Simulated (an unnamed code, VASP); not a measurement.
## SiC in VASP and in the unnamed code

The input INCAR:

```
PREC = Accurate
ENCUT = 520
EDIFF = 1E-7
ISMEAR = -1
SIGMA = 0.02
LREAL = F
LASPH = T
NELM = 60
ALGO = Normal
ISIF = 2
LWAVE = F
LCHARG = F
LDIPOL = T
IDIPOL = 3
DIPOL = 0.5 0.5 0.500
GGA = PE
IBRION = 2
NSW = 60
EDIFFG = -0.01
```

KPOINTS

```
Automatic mesh
0
Gamma
  8 5 1
```

POSCAR

```
SiC
1.0
    3.0919181390      0.0000000000      0.0000000000
    0.0000000000      5.0742764844      0.0000000000
    0.0000000000      0.0000000000     16.8926000000
Si C
2 2
Direct
    0.7500000000      0.5620818710      0.4735813350
    0.2500000000      0.0620818710      0.5264186650
    0.7500000000      0.9379181290      0.4735813350
    0.2500000000      0.4379181290      0.5264186650
```

Input for the unnamed code:

```yaml
crystal:
  lattice:
    - [3.091918139, 0.0, 0.0]
    - [0.0, 5.0742764844, 0.0]
    - [0.0, 0.0, 16.8926]
  atoms:
    - { symbol: Si, position: [0.75, 0.562081871, 0.473581335] }
    - { symbol: C, position: [0.75, 0.937918129, 0.473581335] }
    - { symbol: Si, position: [0.25, 0.062081871, 0.526418665] }
    - { symbol: C, position: [0.25, 0.437918129, 0.526418665] }
kpoints:
  mp_grid: { grid: [8, 5, 1] }
scf:
  occupations: { method: fermi_dirac, width: 0.02 }
hamiltonian:
  xc: pbe
  pseudopotentials: { kind: paw }
output:
  forces: true
  stress: true
  eigenvalues: true
  write_density: true
  write_potential: true
  elf: true
  volumetric_format: npy
relax:
  f_tol: 0.01
  max_steps: 40
efield:
  axis: 3
  amplitude: 0
  dipole_correction: true
```

Alike in both runs: task relaxation of the atoms; functional PBE; k mesh 8 × 5 × 1; occupations fermi-dirac, width 0.02 eV; no spin polarisation.

|  | VASP | unnamed code |
| --- | --- | --- |
| version | VASP 6.6.1 | unnamed code |
| potentials or method | VASP PAW PBE potentials, release 64 (Si, C) | PAW with the unnamed code's default frozen-core files, scalar-relativistic |
| plane-wave cutoff (eV) | 520 | 420 |
| valence electrons in the cell | 16 | 16 |

The unnamed code gave:

```
gap on the k mesh at the Fermi level, each at its own relaxed structure (eV) : 2.80
```

Task: What did VASP give for the same quantities?

Result: gap on the k mesh at the Fermi level, each at its own relaxed structure (eV): 2.77.

The unnamed code's warnings: stress scf threshold loose.

Cost of the runs:

|  | VASP | unnamed code |
| --- | --- | --- |
| wall time | not given | 23 s |
| run on | 1 core | 1 thread |
| processor | Intel Xeon 6975P-C (Granite Rapids) | Intel Xeon 6975P-C (Granite Rapids) |
| launch command | `mpirun -np 1 vasp_std > vasp.out` | `dft run input.yaml --threads 1 --pin off --max-ram 3584MiB --backend cpu --events-out ev --progress --plain --runs-dir out` |

Each run was timed once on a shared host, so it is rough. The unnamed code's time covers its whole relaxation, of 6 steps. The unnamed code was a development build. These times show the scale of the cost.
